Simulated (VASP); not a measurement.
# Te4Mo3 (R-3) in VASP: single point with LDA

Aim: the single point of Te4Mo3 with LDA.

Everything below comes from runs of VASP 6.6.1. Logs are shortened: lines on timing, memory, paths and dates and some standing lists are left out, and cuts for length are marked.

## (1) The cell of the first run

Symmetry: R-3, No. 148, trigonal system. The conventional cell has a = 10.030 Å, b = 10.030 Å, c = 11.631 Å, α = 90.00°, β = 90.00°, γ = 120.00°. Te (site symmetry 3) has 3 Mo at 2.71 Å and 6 Te at 3.51 to 3.74 Å within 3.8 Å. Te (site symmetry 1) has 4 Mo at 2.69 to 2.80 Å and 9 Te at 3.51 to 3.98 Å within 4.0 Å. Mo (site symmetry 1) has 6 Mo at 2.66 to 3.82 Å and 5 Te at 2.69 to 2.80 Å within 3.9 Å.

## (2) Single point, LDA

Contents of INCAR:

```
ALGO = Normal
EDIFF = 1E-6
ENCUT = 500
GGA_COMPAT = False
ISIF = 2
ISMEAR = 0
LASPH = True
LCHARG = False
LREAL = False
LWAVE = False
NBANDS = 79
NELM = 120
PREC = Accurate
SIGMA = 0.1
```

Contents of KPOINTS:

```
k-points
0
Gamma
  6 6 6
```

Contents of POSCAR:

```
Te4Mo3
1.0
    5.0147765511      2.8952825917      3.8768573518
   -5.0147765511      2.8952825917      3.8768573518
    0.0000000000     -5.7905651834      3.8768573518
Te Mo
8 6
Direct
    0.2903296575      0.2903296575      0.2903296575
    0.7096703425      0.7096703425      0.7096703425
    0.8784723449      0.6173221435      0.2484149096
    0.2484149096      0.8784723449      0.6173221435
    0.6173221435      0.2484149096      0.8784723449
    0.1215276551      0.3826778565      0.7515850904
    0.7515850904      0.1215276551      0.3826778565
    0.3826778565      0.7515850904      0.1215276551
    0.9543897914      0.2588202335      0.0805615949
    0.0805615949      0.9543897914      0.2588202335
    0.2588202335      0.0805615949      0.9543897914
    0.0456102086      0.7411797665      0.9194384051
    0.9194384051      0.0456102086      0.7411797665
    0.7411797665      0.9194384051      0.0456102086
```

Potentials or basis: VASP PAW LDA potentials, release 64 (Te, Mo_sv).

Command:

```sh
$ cat potpaw_LDA.64/Te/POTCAR potpaw_LDA.64/Mo_sv/POTCAR > POTCAR
$ mpirun -np 1 vasp_std > vasp.out
```

OUTCAR:

```text
EDIFF = 1E-6
   ENCUT = 500
   ISIF = 2
   ISMEAR = 0
   LASPH = True
   LREAL = False
   NELM = 120
   PREC = Accurate

 ion  position               nearest neighbor table
   1  0.290  0.290  0.290-  10 2.71  11 2.71   9 2.71   6 3.51   8 3.51   7 3.51
   2  0.710  0.710  0.710-  13 2.71  14 2.71  12 2.71   3 3.51   5 3.51   4 3.51
   3  0.878  0.617  0.248-  10 2.69  14 2.76  12 2.76   9 2.80   2 3.51
   4  0.248  0.878  0.617-  11 2.69  12 2.76  13 2.76  10 2.80   2 3.51
   5  0.617  0.248  0.878-   9 2.69  13 2.76  14 2.76  11 2.80   2 3.51
   6  0.122  0.383  0.752-  13 2.69  11 2.76   9 2.76  12 2.80   1 3.51
   7  0.752  0.122  0.383-  14 2.69   9 2.76  10 2.76  13 2.80   1 3.51
   8  0.383  0.752  0.122-  12 2.69  10 2.76  11 2.76  14 2.80   1 3.51
   9  0.954  0.259  0.081-  10 2.66  11 2.66   5 2.69   1 2.71  14 2.75  13 2.75   7 2.76   6 2.76
                             3 2.80
  10  0.081  0.954  0.259-  11 2.66   9 2.66   3 2.69   1 2.71  12 2.75  14 2.75   8 2.76   7 2.76
                             4 2.80
  11  0.259  0.081  0.954-  10 2.66   9 2.66   4 2.69   1 2.71  12 2.75  13 2.75   6 2.76   8 2.76
                             5 2.80
  12  0.046  0.741  0.919-  13 2.66  14 2.66   8 2.69   2 2.71  11 2.75  10 2.75   4 2.76   3 2.76
                             6 2.80
  13  0.919  0.046  0.741-  14 2.66  12 2.66   6 2.69   2 2.71   9 2.75  11 2.75   5 2.76   4 2.76
                             7 2.80
  14  0.741  0.919  0.046-  13 2.66  12 2.66   7 2.69   2 2.71   9 2.75  10 2.75   3 2.76   5 2.76
                             8 2.80

  LATTYP: Found a trigonal (rhomboedric) cell.
 ALAT       =     6.9685484909
 COS(alpha) =    -0.0357346741

  Lattice vectors:

 A1 = (   5.0147765511,   2.8952825917,   3.8768573518)
 A2 = (  -5.0147765511,   2.8952825917,   3.8768573518)
 A3 = (   0.0000000000,  -5.7905651834,   3.8768573518)

Analysis of symmetry for initial positions (statically):
=====================================================================
 Subroutine PRICEL returns:
 Original cell was already a primitive cell.

 Routine SETGRP: Setting up the symmetry group for a
 trigonal (rhombohedral) supercell.

 Subroutine GETGRP returns: Found  6 space group operations
 (whereof  6 operations were pure point group operations)
 out of a pool of 12 trial point group operations.

The static configuration has the point symmetry S_6 .

Analysis of symmetry for dynamics (positions and initial velocities):
=====================================================================
 Subroutine PRICEL returns:
 Original cell was already a primitive cell.

 Routine SETGRP: Setting up the symmetry group for a
 trigonal (rhombohedral) supercell.

 Subroutine GETGRP returns: Found  6 space group operations
 (whereof  6 operations were pure point group operations)
 out of a pool of 12 trial point group operations.

The dynamic configuration has the point symmetry S_6 .

 Subroutine INISYM returns: Found  6 space group operations
 (whereof  6 operations are pure point group operations),
 and found     1 'primitive' translations

----------------------------------------------------------------------------------------

                                     Primitive cell

  volume of cell :     337.7331

  direct lattice vectors                    reciprocal lattice vectors
     5.014776551  2.895282592  3.876857352     0.099705340  0.057564905  0.085980294
    -5.014776551  2.895282592  3.876857352    -0.099705340  0.057564905  0.085980294
     0.000000000 -5.790565183  3.876857352     0.000000000 -0.115129810  0.085980294

  length of vectors
     6.968548491  6.968548491  6.968548491     0.143692324  0.143692324  0.143692324

  position of ions in fractional coordinates (direct lattice)
     0.290329658  0.290329658  0.290329658
     0.709670342  0.709670342  0.709670342
     0.878472345  0.617322143  0.248414910
     0.248414910  0.878472345  0.617322143
     0.617322143  0.248414910  0.878472345
     0.121527655  0.382677857  0.751585090
[... 33 lines left out ...]

 Generating k-lattice:

  Cartesian coordinates                     Fractional coordinates (reciprocal lattice)
     0.016617557  0.009594151  0.014330049     0.166666667 -0.000000000  0.000000000
    -0.016617557  0.009594151  0.014330049    -0.000000000  0.166666667  0.000000000
     0.000000000 -0.019188302  0.014330049     0.000000000  0.000000000  0.166666667

  Length of vectors
     0.023948721  0.023948721  0.023948721

  Shift w.r.t. Gamma in fractional coordinates (k-lattice)
     0.000000000  0.000000000  0.000000000

 Subroutine IBZKPT returns following result:
 ===========================================

 Found     40 irreducible k-points:

 Following reciprocal coordinates:
            Coordinates               Weight
  0.000000  0.000000  0.000000      1.000000
  0.166667 -0.000000  0.000000      6.000000
  0.333333  0.000000  0.000000      6.000000
  0.500000  0.000000  0.000000      3.000000
  0.166667  0.166667  0.000000      6.000000
  0.333333  0.166667  0.000000      6.000000
[... 16 lines left out ...]
  0.333333  0.333333  0.166667      6.000000
  0.500000  0.333333  0.166667      6.000000
 [... further k-points ...]
   k-points           NKPTS =     40   k-points in BZ     NKDIM =     40   number of bands    NBANDS=     79
   number of dos      NEDOS =    301   number of ions     NIONS =     14
   total plane-waves  NPLWV = 157464
   dimension x,y,z NGX =    54 NGY =   54 NGZ =   54
   dimension x,y,z NGXF=   108 NGYF=  108 NGZF=  108
   ions per type =               8   6
   NGX,Y,Z   is equivalent  to a cutoff of  12.88, 12.88, 12.88 a.u.
   NGXF,Y,Z  is equivalent  to a cutoff of  25.77, 25.77, 25.77 a.u.
 SYSTEM =  unknown system
   PREC   = accura    normal or accurate (medium, high low for compatibility)
   ISTART =      0    job   : 0-new  1-cont  2-samecut
   ICHARG =      2    charge: 1-file 2-atom 10-const
   ISPIN  =      1    spin polarized calculation?
   LNONCOLLINEAR =      F non collinear calculations
   LSORBIT =      F    spin-orbit coupling
   LASPH  =      T    aspherical Exc in radial PAW
   ENCUT  =  500.0 eV  36.75 Ry    6.06 a.u.  12.71 12.71 12.71*2*pi/ulx,y,z
   NELM   =    120;   NELMIN=  2; NELMDL= -5     # of ELM steps
   EDIFF  = 0.1E-05   stopping-criterion for ELM
   LREAL  =      F    real-space projection
   EDIFFG = 0.1E-04   stopping-criterion for IOM
   NSW    =      0    number of steps for IOM
   IBRION =     -1    ionic relax: 0-MD 1-quasi-New 2-CG
   NFREE  =      0    steps in history (QN), initial steepest desc. (CG)
   ISIF   =      2    stress and relaxation
   ISYM   =      2    0-nonsym 1-usesym 2-fastsym
   POTIM  = 0.5000    time-step for ionic-motion
   TEBEG  =    0.0;   TEEND  =   0.0 temperature during run
   PSTRESS=    0.0 pullay stress
   NELECT =     132.0000    total number of electrons
   NUPDOWN=      -1.0000    fix difference up-down
   EMIN   =  10.00;   EMAX   =-10.00  energy-range for DOS
   EFERMI =   0.00;   METHOD = LEGACY
   ISMEAR =     0;   SIGMA  =   0.10  broadening in eV -4-tet -1-fermi 0-gaus
   EFERMI_NEDOS =   21; number of points for ismear=-14 and -15
   IALGO  =     38    algorithm
   IMIX   =      4    mixing-type and parameters
     AMIX     =   0.40;   BMIX     =  1.00
     AMIX_MAG =   1.60;   BMIX_MAG =  1.00
  volume/ion in A,a.u.               =      24.12       162.80
  Fermi-wavevector in a.u.,A,eV,Ry     =   1.196947  2.261902 19.492825  1.432682
  Thomas-Fermi vector in A             =   2.332874
   LORBIT       =      0    0 simple, 1 ext, 2 COOP (PROOUT), +10 PAW based schemes
   GGA     = CA    functional components
   LHFCALC =     F    Hartree Fock is set to
   AEXX    =    0.0000 exact exchange contribution
   IVDW    =     0    specifies the selected vdW correction
   LEPSILON=     F    determine dielectric tensor
   LRPA    =     F    only Hartree local field effects (RPA)
 non-spin polarized calculation
 Gauss-broadening in eV      SIGMA  =   0.10
  energy-cutoff  :      500.00
  volume of cell :      337.73
 maximum number of plane-waves:      8642
 NGX is ok and might be reduce to    54

 number of electron     131.9999990 magnetization

 Free energy of the ion-electron system (eV)
  ---------------------------------------------------
  ext. energy  EPLUGINS =         0.00000000
  ---------------------------------------------------
  free energy    TOTEN  =      -106.95321092 eV

  energy without entropy =     -106.91506493  energy(sigma->0) =     -106.93413792

 E-fermi :   8.0315     XC(G=0): -10.7455

 val. band max:        8.0198679072   @ k =  -0.1667   0.5000   0.1667
 cond. band min:       8.0326324106   @ k =   0.3333  -0.1667   0.5000
 fundamental gap:      0.0127645034
 Fermi energy:         8.0314510913

 k-point     1 :       0.0000    0.0000    0.0000
  band No.  band energies     occupation
      1     -52.2362      2.00000
      2     -52.1236      2.00000
      3     -52.0881      2.00000
      4     -52.0881      2.00000
      5     -52.0347      2.00000
      6     -52.0347      2.00000
[... 1933 lines left out ...]
     77      10.6943      0.00000
     78      10.8019      0.00000

 [... further k-points ...]

 [bands above 78 left out]

------------------------ aborting loop because EDIFF is reached ----------------------------------------

  FORCE on cell =-STRESS in cart. coord.  units (eV):
  Direction    XX          YY          ZZ          XY          YZ          ZX
  --------------------------------------------------------------------------------------
  -------------------------------------------------------------------------------------
  Total        0.7363953      0.7363953      0.7304449     -0.0000002     -0.0000000      0.0000000
  in kB        3.4933971      3.4933971      3.4651688     -0.0000008     -0.0000000      0.0000000
  external PRESSURE =       3.4839877 kB  Pullay stress =       0.0000000 kB

 VOLUME and BASIS-vectors are now :
 -----------------------------------------------------------------------------
  energy-cutoff  :      500.00
  volume of cell :      337.73
      direct lattice vectors                 reciprocal lattice vectors
     5.014776551  2.895282592  3.876857352     0.099705340  0.057564905  0.085980294
    -5.014776551  2.895282592  3.876857352    -0.099705340  0.057564905  0.085980294
     0.000000000 -5.790565183  3.876857352     0.000000000 -0.115129810  0.085980294

 POSITION                                       TOTAL-FORCE (eV/Angst)
 -----------------------------------------------------------------------------------
      0.00000      0.00000      3.37670         0.000000      0.000000      0.056356
      0.00000      0.00000      8.25387         0.000000      0.000000     -0.056356
      1.30961      2.89229      6.76205         0.006840     -0.035924     -0.003454
     -3.15960     -0.31199      6.76205         0.027691      0.023886     -0.003454
      1.84999     -2.58030      6.76205        -0.034531      0.012039     -0.003454
     -1.30961     -2.89229      4.86852        -0.006840      0.035924      0.003454
      3.15960      0.31199      4.86852        -0.027691     -0.023886      0.003454
     -1.84999      2.58030      4.86852         0.034531     -0.012039      0.003454
      3.48813      3.04609      5.01577        -0.072323      0.001671      0.035018
     -4.38205      1.49776      5.01577         0.034714     -0.063469      0.035018
      0.89393     -4.54385      5.01577         0.037609      0.061797      0.035018
     -3.48813     -3.04609      6.61480         0.072323     -0.001671     -0.035018
      4.38205     -1.49776      6.61480        -0.034714      0.063469     -0.035018
     -0.89393      4.54385      6.61480        -0.037609     -0.061797     -0.035018
 -----------------------------------------------------------------------------------
    total drift:                                0.000000     -0.000000      0.000000

  FREE ENERGIE OF THE ION-ELECTRON SYSTEM (eV)
  ---------------------------------------------------
  free  energy   TOTEN  =      -106.9532109174 eV

  energy  without entropy=     -106.9150649320  energy(sigma->0) =     -106.93413792
```

Run time: 24 min. Hardware: 1 thread of Oxide Virtual Turin-like, shared host; peak memory 0.75 GiB.

What came out:

```yaml
Free_energy: -106.9532 eV
Pressure: 0.3 GPa
Largest_force: 0.080 eV/Å
Band_gap_on_the_k_mesh: zero (bands 66 and 67 overlap by 0.09 eV)
```

Forces in eV/Å, atoms in the order of the input:
```
Te   0.000  0.000  0.056
Te   0.000  0.000 -0.056
Te   0.007 -0.036 -0.003
Te   0.028  0.024 -0.003
Te  -0.035  0.012 -0.003
Te  -0.007  0.036  0.003
Te  -0.028 -0.024  0.003
Te   0.035 -0.012  0.003
Mo  -0.072  0.002  0.035
Mo   0.035 -0.063  0.035
Mo   0.038  0.062  0.035
Mo   0.072 -0.002 -0.035
Mo  -0.035  0.063 -0.035
Mo  -0.038 -0.062 -0.035
```

Caveat: spin-orbit coupling is left out, which moves the levels of the heavy elements.
